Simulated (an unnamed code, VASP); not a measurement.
**One calculation of TiC, two programs**

```
CELL_PARAMETERS angstrom
3.03587 0.00000 0.00000
0.00000 9.10762 0.00000
0.00000 0.00000 25.73343
ATOMIC_POSITIONS crystal
Ti 0.50000 0.25484 0.29730
Ti 0.00000 0.56360 0.32549
Ti 0.50000 0.83617 0.34278
Ti 0.00000 0.10537 0.37624
Ti 0.50000 0.38770 0.40462
Ti 0.00000 0.66866 0.43181
Ti 0.50000 0.94273 0.45802
Ti 0.00000 0.22170 0.48601
Ti 0.50000 0.50053 0.51399
Ti 0.00000 0.77949 0.54198
Ti 0.50000 0.05356 0.56819
Ti 0.00000 0.33453 0.59538
Ti 0.50000 0.61685 0.62376
Ti 0.00000 0.88606 0.65722
Ti 0.50000 0.15862 0.67451
Ti 0.00000 0.46738 0.70270
C 0.00000 0.75625 0.29565
C 0.50000 0.06313 0.32154
C 0.00000 0.33140 0.34132
C 0.50000 0.60962 0.37500
C 0.00000 0.88875 0.40197
C 0.50000 0.16780 0.43102
C 0.00000 0.44339 0.45749
C 0.50000 0.72246 0.48617
C 0.00000 0.99976 0.51383
C 0.50000 0.27883 0.54251
C 0.00000 0.55442 0.56898
C 0.50000 0.83347 0.59803
C 0.00000 0.11260 0.62500
C 0.50000 0.39083 0.65868
C 0.00000 0.65910 0.67846
C 0.50000 0.96597 0.70435
```

Alike in both runs: functional PBEsol; k mesh 11 × 4 × 1; occupations gaussian, width 0.1 eV; no spin polarisation.

The unnamed code relaxed the structure, and its values are those at the end. VASP's run is a single point on that final structure, the one shown.

|  | VASP | unnamed code |
| --- | --- | --- |
| version | VASP 6.6.1 | unnamed code |
| potentials or method | VASP PAW PBE potentials, release 64 (Ti_sv, C) | scalar-relativistic, plane waves, PAW |
| plane-wave cutoff (eV) | 520 | 420 |
| valence electrons in the cell | 256 | 256 |

VASP gave:

```
gap on the k mesh at the Fermi level (eV) : none
rms of the force components (eV/Å)        : 0.011
```

**Question.** What did the unnamed code give for the same quantities?

**Answer.** gap on the k mesh at the Fermi level (eV): none; rms of the force components (eV/Å): 0.002.

VASP's potentials were made for PBE, not for PBEsol. A gap of «none» marks a metal or a gap that the smearing closes. With one functional, cell and mesh, what is left measures potentials, basis and numerics. The unnamed code's warnings: xc potential rough in thin density.

Run times:

- unnamed code: 7.1 min of wall time on 4 threads of an Intel Xeon Platinum 8488C (Sapphire Rapids), started by `dft run input.yaml --threads 4 --pin off --max-ram 10240MiB --backend cpu --events-out ev --progress --plain --runs-dir out`.

Each time is that of a single run on a shared host, so it is rough. The unnamed code's time covers its whole relaxation, of 7 steps. The unnamed code was a development build.
